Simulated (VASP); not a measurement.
A run of VASP 6.6.1 is set up as follows.

The input INCAR:

```
PREC = Accurate
ENCUT = 500
EDIFF = 1E-6
ISMEAR = 0
SIGMA = 0.2
LREAL = F
LASPH = T
NELM = 120
ALGO = Normal
ISIF = 2
LWAVE = F
LCHARG = F
GGA = PE
NBANDS = 41
GGA_COMPAT = F
```

KPOINTS

```
regular mesh
0
Gamma
  3 3 3
```

POSCAR

```
Ga3BAs4
1.0
    4.0992496857      2.3667029095      3.3964516323
   -4.0992496857      2.3667029095      3.3964516323
    0.0000000000     -4.7334058190      3.3964516323
Ga B As
3 1 4
Direct
    0.2438485216      0.6793448913      0.2438485216
    0.2438485216      0.2438485216      0.6793448913
    0.6793448913      0.2438485216      0.2438485216
    0.1553020095      0.1553020095      0.1553020095
   -0.0022825455      0.4276963452     -0.0022825455
   -0.0022825455     -0.0022825455      0.4276963452
    0.4276963452     -0.0022825455     -0.0022825455
    0.5216865918      0.5216865918      0.5216865918
```

Potentials or basis: VASP PAW PBE potentials, release 64 (Ga_d, B, As).

Command:

```sh
$ cat potpaw_PBE.64/Ga_d/POTCAR potpaw_PBE.64/B/POTCAR potpaw_PBE.64/As/POTCAR > POTCAR
$ mpirun -np 1 vasp_std > vasp.out
```

Task: What does it give for the band gap on the k mesh?

Result: 0.30 eV (least direct gap 0.70 eV).

Task: Estimate the pressure.

Result: 0.6 GPa.

Task: Estimate the largest force.

Result: 0.101 eV/Å.

Stress tensor (GPa, compression positive):
```
 0.97  0.00  0.00
 0.00  0.97  0.00
 0.00  0.00 -0.25
```

Caveat: semilocal functionals underestimate gaps, and a narrow one can read as zero. A k mesh can miss the band edges.

Time and hardware: the PBE single point behind this (8 atoms in its input) needed 65 s on one MPI rank of Intel Xeon (Emerald Rapids). The host was shared, so the time is rough.
